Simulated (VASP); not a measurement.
Na7NbO6, 14 atoms in the cell. The structure is trigonal, space group R3 (No. 146). Conventional cell: a = 6.479 Å, b = 6.479 Å, c = 15.716 Å, α = 90.00°, β = 90.00°, γ = 120.00°. Na (site symmetry 1) has 5 O at 2.29 to 2.97 Å and 4 Na at 2.77 to 3.04 Å and 1 Nb at 3.06 Å within 3.1 Å. Na (site symmetry 1) has 5 O at 2.26 to 2.97 Å and 6 Na at 2.76 to 3.04 Å and 1 Nb at 3.01 Å within 3.1 Å. Na (site symmetry 3) has 6 O at 2.44 to 2.77 Å and 6 Na at 2.76 to 2.77 Å within 3.2 Å. Within 2.7 Å of Nb (site symmetry 3) lie 6 O at 2.04 to 2.11 Å. Within 2.8 Å of O (site symmetry 1) lie 1 Nb at 2.11 Å and 5 Na at 2.26 to 2.44 Å and 1 O at 2.78 Å. Within 2.8 Å of O (site symmetry 1) lie 1 Nb at 2.04 Å and 5 Na at 2.29 to 2.77 Å and 1 O at 2.78 Å. 

```yaml
Program: VASP 6.6.1
Task: electric field gradients
Functional: r2SCAN
Potentials_or_basis: VASP PAW PBE potentials, release 64 (Na_pv, Nb_sv, O)
Cutoff: 520 eV
k_mesh: 4 × 4 × 4
Occupations: fermi-dirac, width 0.02 eV
Spin: no spin polarisation
Dipole_correction: no
Further_INCAR_settings: ALGO = Normal; EDIFF = 1e-08; NBANDS = 62
```

Potentials or basis: VASP PAW PBE potentials, release 64 (Na_pv, Nb_sv, O).

Command:

```sh
$ cat potpaw_PBE.64/Na_pv/POTCAR potpaw_PBE.64/Nb_sv/POTCAR potpaw_PBE.64/O/POTCAR > POTCAR
$ cp INCAR.step1 INCAR
$ mpirun -np 1 vasp_std > vasp.out
$ cp INCAR.step2 INCAR
$ mpirun -np 1 vasp_std > vasp.out
```

Hardware: 1 thread of Intel(R) Xeon(R) Platinum 8259CL CPU @ 2.50GHz (Skylake/Cascade Lake) (shared host).

**Question.** Estimate the wall time of this run.

**Answer.** It took 14 min on 1 thread of Intel(R) Xeon(R) Platinum 8259CL CPU @ 2.50GHz (Skylake/Cascade Lake) (shared host), peak memory 0.44 GiB. Counts: k points 14.
